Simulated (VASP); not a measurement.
CmSi2, 6 atoms in the cell. Symmetry: I4_1/amd, No. 141, tetragonal system. Conventional cell: a = 3.957 Å, b = 3.957 Å, c = 13.759 Å, α = 90.00°, β = 90.00°, γ = 90.00°. Within 4.0 Å of Cm (site symmetry -4m2) lie 12 Si at 3.02 to 3.03 Å and 8 Cm at 3.96 to 3.97 Å. Within 3.1 Å of Si (site symmetry 2mm) lie 3 Si at 2.28 to 2.30 Å and 6 Cm at 3.02 to 3.03 Å. 

```yaml
Program: VASP 6.6.1
Task: single point
Functional: PBE
Potentials_or_basis: VASP PAW PBE potentials, release 64 (Cm, Si)
Cutoff: 520 eV
k_mesh: 8 × 8 × 8
Occupations: gaussian, width 0.05 eV
Spin: collinear spin
Starting_moments: "[7.0, 7.0, 0.0, 0.0, 0.0, 0.0] μB"
Dipole_correction: no
Further_INCAR_settings: ALGO = Normal; EDIFF = 1e-07; NBANDS = 39
```

Potentials or basis: VASP PAW PBE potentials, release 64 (Cm, Si).

Command:

```sh
$ cat potpaw_PBE.64/Cm/POTCAR potpaw_PBE.64/Si/POTCAR > POTCAR
$ mpirun -np 1 vasp_std > vasp.out
```

Hardware: 1 thread of Intel(R) Xeon(R) Platinum 8259CL CPU @ 2.50GHz (Skylake/Cascade Lake), on a shared host.

Estimate the wall time of this run.

Run time: 70 min on 1 thread of Intel(R) Xeon(R) Platinum 8259CL CPU @ 2.50GHz (Skylake/Cascade Lake), on a shared host, peak memory 0.82 GiB. Counts: scf iterations 33, k points 59.
